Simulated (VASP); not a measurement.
ZrO2, 6 atoms in the cell. The structure is tetragonal, space group P4_2/nmc (No. 137). Conventional cell: a = 3.601 Å, b = 3.601 Å, c = 5.384 Å, α = 90.00°, β = 90.00°, γ = 90.00°. Within 2.7 Å of Zr (site symmetry -4m2) lie 8 O at 2.07 to 2.46 Å. O (site symmetry 2mm) has 4 Zr at 2.07 to 2.46 Å and 6 O at 2.63 to 2.69 Å within 2.7 Å.  This cell differs from its parent crystal: uniaxial z strain +3.0%.

```yaml
Program: VASP 6.6.1
Task: dielectric tensor
Functional: r2SCAN
Potentials_or_basis: VASP PAW PBE potentials, release 64 (Zr_sv, O)
Cutoff: 580 eV
k_mesh: 6 × 6 × 4
Occupations: gaussian, width 0.01 eV
Spin: no spin polarisation
Dipole_correction: no
Further_INCAR_settings: ALGO = Normal; EDIFF = 1e-08
```

Potentials or basis: VASP PAW PBE potentials, release 64 (Zr_sv, O).

The run is started by

```bash
$ cat potpaw_PBE.64/Zr_sv/POTCAR potpaw_PBE.64/O/POTCAR > POTCAR
$ mpirun -np 4 vasp_std > vasp.out
```

Hardware: 4 MPI ranks on Intel(R) Xeon(R) Platinum 8175M CPU @ 2.50GHz (Skylake/Cascade Lake), on a shared host.

**Question.** Estimate the wall time of this run.

**Answer.** It took 28 min on 4 MPI ranks on Intel(R) Xeon(R) Platinum 8175M CPU @ 2.50GHz (Skylake/Cascade Lake), with other jobs on the host, peak memory 0.55 GiB a rank. Counts: scf iterations 77, k points 30.
